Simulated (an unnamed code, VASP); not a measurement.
## F: VASP beside the unnamed code

```
F
1.0
     3.27661   -1.79470   -0.25272
     3.27661    1.79470   -0.25272
    -2.49024    0.00000    7.19825
F
4
Cartesian
  0.3219 0.0000 0.6338
  3.7411 0.0000 6.0590
  1.8084 0.0000 4.0202
  2.2546 0.0000 2.6726
```

Change from the starting cell: volume 20.600 Å^3 an atom, stretch along a over the lengths across it, relative to the relaxed cell 1.0493.

Alike in both runs: task single point; functional PBEsol; k mesh 4 × 4 × 2; occupations gaussian, width 0.05 eV; no spin polarisation.

```csv
,VASP,unnamed code
version,VASP 6.6.1,unnamed code
potentials or method,"VASP PAW PBE potentials, release 64 (F_h)","scalar-relativistic, plane waves, PAW"
plane-wave cutoff (eV),1350,520
valence electrons in the cell,28,28
```

```tsv
	VASP	unnamed code	unnamed code less VASP
gap on the k mesh at the Fermi level (eV)	2.92	2.92	+0.003
least direct gap on the mesh (eV)	3.00	3.00	+0.003
pressure (GPa)	-1.8	-1.4	+0.39
traceless stress, the component that is largest in VASP (GPa)	-1.91	-2.02	-0.114
rms of the force components (eV/Å)	0.389	0.401	+0.0121
```

VASP's potentials were made for PBE, not for PBEsol. Atom by atom the forces differ by 0.012 eV/Å (rms over components). With one functional, cell and mesh, what is left measures potentials, basis and numerics.

The k mesh is coarse, so the values compare programs but aren't converged.

How long it took:

- unnamed code: 1.1 s of wall time on 1 thread of an Intel Xeon at 2.8 GHz (Skylake/Cascade Lake), started by `dft run input.yaml --threads 1 --pin off --max-ram 2048MiB --backend cpu --events-out ev --progress --plain --runs-dir out`.

Each time is that of a single run on a host shared with other jobs, which can slow it. A time includes anything else that the run computed. The unnamed code was a development build.
